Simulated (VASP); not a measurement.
# H (Fm-3m) in VASP: a series of runs

Runs on H. Level: PBE. Tasks: single point.

Program: VASP 6.6.1. These are calculated values, not measurements. Logs are shortened: lines on timing, memory, paths and dates and some standing lists are left out, and cuts for length are marked.

## Step 1: The cell of the first run

The structure is cubic, space group Fm-3m (No. 225). The conventional cell has a = 2.253 Å, b = 2.253 Å, c = 2.253 Å, α = 90.00°, β = 90.00°, γ = 90.00°. Within 2.1 Å of H (site symmetry m-3m) lie 12 H at 1.59 Å.

## Step 2: Single point, PBE (volume scaled by 0.96)

File INCAR:

```
PREC = Accurate
ENCUT = 520
EDIFF = 1E-7
ISMEAR = -1
SIGMA = 0.05
LREAL = F
LASPH = T
NELM = 100
ALGO = Normal
ISIF = 2
LWAVE = F
LCHARG = F
GGA = PE
NBANDS = 6
```

File KPOINTS:

```
regular mesh
0
Gamma
  20 20 20
```

File POSCAR:

```
H
1.0
    0.0000000000      1.1264061985      1.1264061985
    1.1264061985      0.0000000000      1.1264061985
    1.1264061985      1.1264061985      0.0000000000
H
1
Direct
    0.0000000000      0.0000000000      0.0000000000
```

Potentials or basis: VASP PAW PBE potentials, release 64 (H).

The run is started by

```console
$ cat potpaw_PBE.64/H/POTCAR > POTCAR
$ mpirun -np 1 vasp_std > vasp.out
```

OUTCAR:

```text
PREC = Accurate
   ENCUT = 520
   EDIFF = 1E-7
   ISMEAR = -1
   LREAL = F
   LASPH = T
   NELM = 100
   ISIF = 2
   GGA = PE

 ion  position               nearest neighbor table
   1  0.000  0.000  0.000-

  LATTYP: Found a face centered cubic cell.
 ALAT       =     2.2528123970

  Lattice vectors:

 A1 = (   0.0000000000,   1.1264061985,   1.1264061985)
 A2 = (   1.1264061985,   0.0000000000,   1.1264061985)
 A3 = (   1.1264061985,   1.1264061985,   0.0000000000)

Analysis of symmetry for initial positions (statically):
=====================================================================
 Subroutine PRICEL returns:
 Original cell was already a primitive cell.

 Routine SETGRP: Setting up the symmetry group for a
 face centered cubic supercell.

 Subroutine GETGRP returns: Found 48 space group operations
 (whereof 48 operations were pure point group operations)
 out of a pool of 48 trial point group operations.

The static configuration has the point symmetry O_h .

Analysis of symmetry for dynamics (positions and initial velocities):
=====================================================================
 Subroutine PRICEL returns:
 Original cell was already a primitive cell.

 Routine SETGRP: Setting up the symmetry group for a
 face centered cubic supercell.

 Subroutine GETGRP returns: Found 48 space group operations
 (whereof 48 operations were pure point group operations)
 out of a pool of 48 trial point group operations.

The dynamic configuration has the point symmetry O_h .

 Subroutine INISYM returns: Found 48 space group operations
 (whereof 48 operations are pure point group operations),
 and found     1 'primitive' translations

----------------------------------------------------------------------------------------

                                     Primitive cell

  volume of cell :       2.8583

  direct lattice vectors                    reciprocal lattice vectors
     0.000000000  1.126406199  1.126406199    -0.443889603  0.443889603  0.443889603
     1.126406199  0.000000000  1.126406199     0.443889603 -0.443889603  0.443889603
     1.126406199  1.126406199  0.000000000     0.443889603  0.443889603 -0.443889603

  length of vectors
     1.592978923  1.592978923  1.592978923     0.768839345  0.768839345  0.768839345

  position of ions in fractional coordinates (direct lattice)
     0.000000000  0.000000000  0.000000000

  ion indices of the primitive-cell ions
   primitive index   ion index
                 1           1

----------------------------------------------------------------------------------------

 KPOINTS: regular mesh

Automatic generation of k-mesh.
 Grid dimensions read from file:
 generate k-points for:   20   20   20

 Generating k-lattice:

  Cartesian coordinates                     Fractional coordinates (reciprocal lattice)
    -0.022194480  0.022194480  0.022194480     0.050000000  0.000000000  0.000000000
     0.022194480 -0.022194480  0.022194480     0.000000000  0.050000000  0.000000000
     0.022194480  0.022194480 -0.022194480     0.000000000  0.000000000  0.050000000

  Length of vectors
     0.038441967  0.038441967  0.038441967

  Shift w.r.t. Gamma in fractional coordinates (k-lattice)
     0.000000000  0.000000000  0.000000000

 Subroutine IBZKPT returns following result:
 ===========================================

 Found    256 irreducible k-points:

 Following reciprocal coordinates:
            Coordinates               Weight
  0.000000  0.000000  0.000000      1.000000
  0.050000  0.000000  0.000000      8.000000
  0.100000  0.000000  0.000000      8.000000
  0.150000  0.000000  0.000000      8.000000
  0.200000  0.000000  0.000000      8.000000
  0.250000  0.000000  0.000000      8.000000
[... 16 lines left out ...]
 -0.400000  0.050000  0.000000     24.000000
 -0.350000  0.050000  0.000000     24.000000
 [... further k-points ...]
   k-points           NKPTS =    256   k-points in BZ     NKDIM =    256   number of bands    NBANDS=      6
   number of dos      NEDOS =    301   number of ions     NIONS =      1
   total plane-waves  NPLWV =   1728
   dimension x,y,z NGX =    12 NGY =   12 NGZ =   12
   dimension x,y,z NGXF=    24 NGYF=   24 NGZF=   24
   ions per type =               1
   NGX,Y,Z   is equivalent  to a cutoff of  12.52, 12.52, 12.52 a.u.
   NGXF,Y,Z  is equivalent  to a cutoff of  25.05, 25.05, 25.05 a.u.
 SYSTEM =  unknown system
   PREC   = accura    normal or accurate (medium, high low for compatibility)
   ISTART =      0    job   : 0-new  1-cont  2-samecut
   ICHARG =      2    charge: 1-file 2-atom 10-const
   ISPIN  =      1    spin polarized calculation?
   LNONCOLLINEAR =      F non collinear calculations
   LSORBIT =      F    spin-orbit coupling
   LASPH  =      T    aspherical Exc in radial PAW
   ENCUT  =  520.0 eV  38.22 Ry    6.18 a.u.   2.96  2.96  2.96*2*pi/ulx,y,z
   NELM   =    100;   NELMIN=  2; NELMDL= -5     # of ELM steps
   EDIFF  = 0.1E-06   stopping-criterion for ELM
   LREAL  =      F    real-space projection
   EDIFFG = 0.1E-05   stopping-criterion for IOM
   NSW    =      0    number of steps for IOM
   IBRION =     -1    ionic relax: 0-MD 1-quasi-New 2-CG
   NFREE  =      0    steps in history (QN), initial steepest desc. (CG)
   ISIF   =      2    stress and relaxation
   ISYM   =      2    0-nonsym 1-usesym 2-fastsym
   POTIM  = 0.5000    time-step for ionic-motion
   TEBEG  =    0.0;   TEEND  =   0.0 temperature during run
   PSTRESS=    0.0 pullay stress
   NELECT =       1.0000    total number of electrons
   NUPDOWN=      -1.0000    fix difference up-down
   EMIN   =  10.00;   EMAX   =-10.00  energy-range for DOS
   EFERMI =   0.00;   METHOD = LEGACY
   ISMEAR =    -1;   SIGMA  =   0.05  broadening in eV -4-tet -1-fermi 0-gaus
   EFERMI_NEDOS =   21; number of points for ismear=-14 and -15
   IALGO  =     38    algorithm
   IMIX   =      4    mixing-type and parameters
     AMIX     =   0.40;   BMIX     =  1.00
     AMIX_MAG =   1.60;   BMIX_MAG =  1.00
  volume/ion in A,a.u.               =       2.86        19.29
  Fermi-wavevector in a.u.,A,eV,Ry     =   1.153550  2.179894 18.104972  1.330678
  Thomas-Fermi vector in A             =   2.290193
   LORBIT       =      0    0 simple, 1 ext, 2 COOP (PROOUT), +10 PAW based schemes
   GGA     = PE    functional components
   LHFCALC =     F    Hartree Fock is set to
   AEXX    =    0.0000 exact exchange contribution
   IVDW    =     0    specifies the selected vdW correction
   LEPSILON=     F    determine dielectric tensor
   LRPA    =     F    only Hartree local field effects (RPA)
 non-spin polarized calculation
  energy-cutoff  :      520.00
  volume of cell :        2.86
 maximum number of plane-waves:        84
   NGX =  5   NGY =  5   NGZ =  5

 number of electron       1.0000000 magnetization

 Free energy of the ion-electron system (eV)
  ---------------------------------------------------
  ext. energy  EPLUGINS =         0.00000000
  ---------------------------------------------------
  free energy    TOTEN  =        -2.14420121 eV

  energy without entropy =       -2.14313512  energy(sigma->0) =       -2.14366816

 E-fermi :   3.2671     XC(G=0): -11.2507

 val. band max:        3.2421655756   @ k =   0.5000   0.1000   0.0500
 cond. band min:       3.3032422322   @ k =  -0.2500   0.3000   0.0500
 fundamental gap:      0.0610766565
 Fermi energy:         3.2671102389

 k-point     1 :       0.0000    0.0000    0.0000
  band No.  band energies     occupation
      1     -13.6815      2.00000
      2      60.2247      0.00000
      3      75.8957      0.00000
      4      75.8957      0.00000
      5      75.8957      0.00000
      6      79.2852      0.00000

 k-point     2 :       0.0500    0.0000    0.0000
  band No.  band energies     occupation
      1     -13.4655      2.00000
      2      58.7748      0.00000
      3      71.5454      0.00000
      4      74.3979      0.00000
      5      74.3979      0.00000
      6      79.3978      0.00000

 k-point     3 :       0.1000    0.0000    0.0000
  band No.  band energies     occupation
      1     -12.8181      2.00000
      2      54.5729      0.00000
      3      67.1770      0.00000
      4      72.3019      0.00000
      5      72.3019      0.00000
      6      81.4978      0.00000

 k-point     4 :       0.1500    0.0000    0.0000
  band No.  band energies     occupation
      1     -11.7412      2.00000
      2      48.6513      0.00000
      3      64.4307      0.00000
      4      70.5045      0.00000
      5      70.5045      0.00000
      6      84.0719      0.00000

 k-point     5 :       0.2000    0.0000    0.0000
  band No.  band energies     occupation
      1     -10.2381      2.00000
      2      42.2343      0.00000
      3      62.5769      0.00000
      4      69.1022      0.00000
      5      69.1022      0.00000
      6      84.4084      0.00000

 k-point     6 :       0.2500    0.0000    0.0000
  band No.  band energies     occupation
      1      -8.3167      2.00000
      2      35.8874      0.00000
      3      61.2381      0.00000
      4      68.1134      0.00000
      5      68.1134      0.00000
      6      81.8674      0.00000

 k-point     7 :       0.3000    0.0000    0.0000
  band No.  band energies     occupation
      1      -5.9898      2.00000
      2      29.8405      0.00000
      3      60.2802      0.00000
      4      67.5388      0.00000
      5      67.5388      0.00000
      6      79.1230      0.00000

 k-point     8 :       0.3500    0.0000    0.0000
  band No.  band energies     occupation
      1      -3.2883      2.00000
      2      24.2029      0.00000
      3      59.6306      0.00000
      4      67.3612      0.00000
      5      67.3612      0.00000
      6      76.7985      0.00000

 k-point     9 :       0.4000    0.0000    0.0000
  band No.  band energies     occupation
      1      -0.2937      2.00000
      2      19.0941      0.00000
      3      59.2300      0.00000
      4      67.5344      0.00000
      5      67.5344      0.00000
      6      74.8617      0.00000

 k-point    10 :       0.4500    0.0000    0.0000
  band No.  band energies     occupation
      1       2.7000      1.99998
      2      14.8247      0.00000
      3      59.0208      0.00000
      4      67.9229      0.00000
      5      67.9229      0.00000
      6      73.1488      0.00000

 k-point    11 :       0.5000    0.0000    0.0000
  band No.  band energies     occupation
      1       4.3480      0.00000
      2      12.7511      0.00000
      3      58.9573      0.00000
      4      68.1638      0.00000
      5      68.1638      0.00000
      6      72.4662      0.00000

 k-point    12 :       0.0500    0.0500    0.0000
  band No.  band energies     occupation
      1     -13.3935      2.00000
      2      58.5352      0.00000
      3      71.7435      0.00000
      4      71.7435      0.00000
      5      74.2990      0.00000
      6      78.0412      0.00000

 k-point    13 :       0.1000    0.0500    0.0000
  band No.  band energies     occupation
      1     -12.8899      2.00000
      2      55.7186      0.00000
      3      67.0739      0.00000
      4      69.3781      0.00000
      5      75.1583      0.00000
      6      78.4646      0.00000

 k-point    14 :       0.1500    0.0500    0.0000
  band No.  band energies     occupation
      1     -11.9561      2.00000
      2      50.6171      0.00000
      3      63.4552      0.00000
      4      67.4083      0.00000
      5      76.4040      0.00000
      6      78.7514      0.00000

 k-point    15 :       0.2000    0.0500    0.0000
  band No.  band energies     occupation
      1     -10.5952      2.00000
      2      44.4446      0.00000
      3      61.1742      0.00000
      4      65.8624      0.00000
      5      75.3422      0.00000
      6      79.7150      0.00000

 k-point    16 :       0.2500    0.0500    0.0000
  band No.  band energies     occupation
      1      -8.8124      2.00000
      2      38.1067      0.00000
      3      59.6102      0.00000
      4      64.7474      0.00000
      5      74.2192      0.00000
      6      76.7952      0.00000

 k-point    17 :       0.3000    0.0500    0.0000
  band No.  band energies     occupation
      1      -6.6194      2.00000
      2      31.9735      0.00000
      3      58.4991      0.00000
      4      64.0654      0.00000
      5      73.1056      0.00000
      6      73.9016      0.00000

 k-point    18 :       0.3500    0.0500    0.0000
  band No.  band energies     occupation
      1      -4.0388      2.00000
      2      26.2035      0.00000
      3      57.7216      0.00000
      4      63.8158      0.00000
      5      70.7762      0.00000
      6      72.9277      0.00000

 k-point    19 :       0.4000    0.0500    0.0000
  band No.  band energies     occupation
      1      -1.1282      2.00000
      2      20.9092      0.00000
      3      57.1861      0.00000
      4      63.9946      0.00000
      5      68.6643      0.00000
      6      72.4796      0.00000

 k-point    20 :       0.4500    0.0500    0.0000
  band No.  band energies     occupation
      1       1.9277      2.00000
      2      16.3014      0.00000
      3      56.8014      0.00000
      4      64.5930      0.00000
      5      67.1643      0.00000
      6      72.1255      0.00000

 k-point    21 :       0.5000    0.0500    0.0000
  band No.  band energies     occupation
      1       4.3037      0.00000
      2      13.2165      0.00000
      3      56.4938      0.00000
      4      65.5911      0.00000
      5      66.3084      0.00000
      6      71.8465      0.00000

 k-point    22 :      -0.4500    0.0500    0.0000
  band No.  band energies     occupation
      1       3.7102      0.00028
      2      13.9516      0.00000
      3      56.2465      0.00000
      4      66.0175      0.00000
      5      66.9403      0.00000
      6      71.8331      0.00000

 k-point    23 :      -0.4000    0.0500    0.0000
  band No.  band energies     occupation
      1       0.9176      2.00000
      2      17.7354      0.00000
      3      56.1123      0.00000
      4      66.1158      0.00000
      5      68.5028      0.00000
      6      72.3598      0.00000

 k-point    24 :      -0.3500    0.0500    0.0000
  band No.  band energies     occupation
      1      -2.1287      2.00000
      2      22.6123      0.00000
      3      56.1786      0.00000
      4      66.4415      0.00000
      5      69.9141      0.00000
      6      73.6093      0.00000

 [... further k-points ...]
[... 5 lines left out ...]
  --------------------------------------------------------------------------------------
  -------------------------------------------------------------------------------------
  Total        0.0703733      0.0703733      0.0703733      0.0000000      0.0000000      0.0000000
  in kB       39.4460355     39.4460355     39.4460355      0.0000000      0.0000000      0.0000000
  external PRESSURE =      39.4460355 kB  Pullay stress =       0.0000000 kB

 VOLUME and BASIS-vectors are now :
 -----------------------------------------------------------------------------
  energy-cutoff  :      520.00
  volume of cell :        2.86
      direct lattice vectors                 reciprocal lattice vectors
     0.000000000  1.126406199  1.126406199    -0.443889603  0.443889603  0.443889603
     1.126406199  0.000000000  1.126406199     0.443889603 -0.443889603  0.443889603
     1.126406199  1.126406199  0.000000000     0.443889603  0.443889603 -0.443889603

 POSITION                                       TOTAL-FORCE (eV/Angst)
 -----------------------------------------------------------------------------------
      0.00000      0.00000      0.00000        -0.000000      0.000000      0.000000
 -----------------------------------------------------------------------------------
    total drift:                               -0.000000     -0.000000     -0.000000

  FREE ENERGIE OF THE ION-ELECTRON SYSTEM (eV)
  ---------------------------------------------------
  free  energy   TOTEN  =        -2.1442012059 eV

  energy  without entropy=       -2.1431351179  energy(sigma->0) =       -2.14366816
```

It took 1.7 s on 1 thread of Intel Xeon 6975P-C, shared host; peak memory 0.1 GiB.

What came out:

* Free energy: -2.1442 eV
* Pressure: 3.9 GPa

[end of part 1 of 2]
